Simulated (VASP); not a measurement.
A run of VASP 6.6.1:

The input INCAR:

```
SYSTEM = Sn2Te3Se
ALGO = Normal
EDIFF = 1E-7
ENCUT = 520
GGA = PE
ISIF = 2
ISMEAR = 0
LASPH = .TRUE.
LCHARG = .FALSE.
LREAL = .FALSE.
LWAVE = .FALSE.
NBANDS = 35
NELM = 80
PREC = Accurate
SIGMA = 0.1
```

The input KPOINTS:

```
k-points
0
G
  6 6 6
  0 0 0
```

Contents of POSCAR:

```
Sn2Te3Se
1.0
    2.8755567280      1.6602034510      6.1299385418
   -2.8755567280      1.6602034510      6.1299385418
    0.0000000000     -3.3204069020      6.1299385418
Sn Te Se
2 3 1
Direct
    0.6571049517      0.6571049517      0.6571049517
    0.3428950483      0.3428950483      0.3428950483
    0.0000000000      0.0000000000      0.0000000000
    0.8306644042      0.8306644042      0.8306644042
    0.1693355958      0.1693355958      0.1693355958
    0.5000000000      0.5000000000      0.5000000000
```

Potentials or basis: VASP PAW PBE potentials, release 64 (Sn_d, Te, Se).

Command:

```bash
$ cat potpaw_PBE.64/Sn_d/POTCAR potpaw_PBE.64/Te/POTCAR potpaw_PBE.64/Se/POTCAR > POTCAR
$ mpirun -np 1 vasp_std > vasp.out
```

Hardware: 1 thread of Intel Xeon 8259CL (shared host).

Task: Estimate the wall time of this run.

Result: Run time: 11 min on 1 thread of Intel Xeon 8259CL, with other jobs on the host, peak memory 0.47 GiB. Counts: scf iterations 15, k points 32.
